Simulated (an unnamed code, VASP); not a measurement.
# One calculation of Zr3ZnN3, two programs

```
CELL_PARAMETERS angstrom
3.29770 -3.19020 0.00000
3.29770 3.19020 0.00000
-3.12446 0.00000 4.42700
ATOMIC_POSITIONS crystal
Zr 0.64266 0.64266 0.11808
Zr 0.75601 0.31486 0.51983
Zr 0.31486 0.75601 0.51983
Zn 0.06051 0.06051 0.00241
N 0.41104 0.94206 0.29988
N 0.94206 0.41104 0.29988
N 0.69872 0.69872 0.81219
```

Change from the starting cell: species swapped into the Zn3SbN3 type (Cm, No. 8).

Alike in both runs: task relaxation of cell and atoms; functional PBE; k mesh 4 × 4 × 4; occupations gaussian, width 0.2 eV; no spin polarisation.

```csv
,VASP,unnamed code
version,VASP 6.6.1,unnamed code
potentials or method,"VASP PAW PBE potentials, release 64 (Zr_sv, Zn, N)","scalar-relativistic, plane waves, PAW"
plane-wave cutoff (eV),600,420
valence electrons in the cell,63,63
```

|  | VASP | unnamed code | unnamed code less VASP |
| --- | --- | --- | --- |
| gap on the k mesh at the Fermi level, each at its own relaxed structure (eV) | none | none | - |
| relaxed volume (Å³/atom) | 17.31 | 17.44 | +0.131 |
| relaxed length of the cell vector where the two differ most in proportion (Å) | 5.114 | 5.138 | +0.0243 |

A gap of «none» marks a metal or a gap that the smearing closes.

The k mesh is coarse, so the values compare programs but aren't converged. Noted on VASP's run: the volume moved by over 15 %.

How long it took:

- unnamed code: 215 s of wall time on 1 thread of an AMD EPYC 7R43 (Zen 3), started by `dft run input.yaml --threads 1 --pin off --max-ram 2560MiB --backend cpu --events-out ev --progress --plain --runs-dir out`.

Each run was timed once on a host shared with other jobs, which can slow it. The unnamed code's time covers its whole relaxation, of 17 steps. The unnamed code was a development build. These times show the scale of the cost.
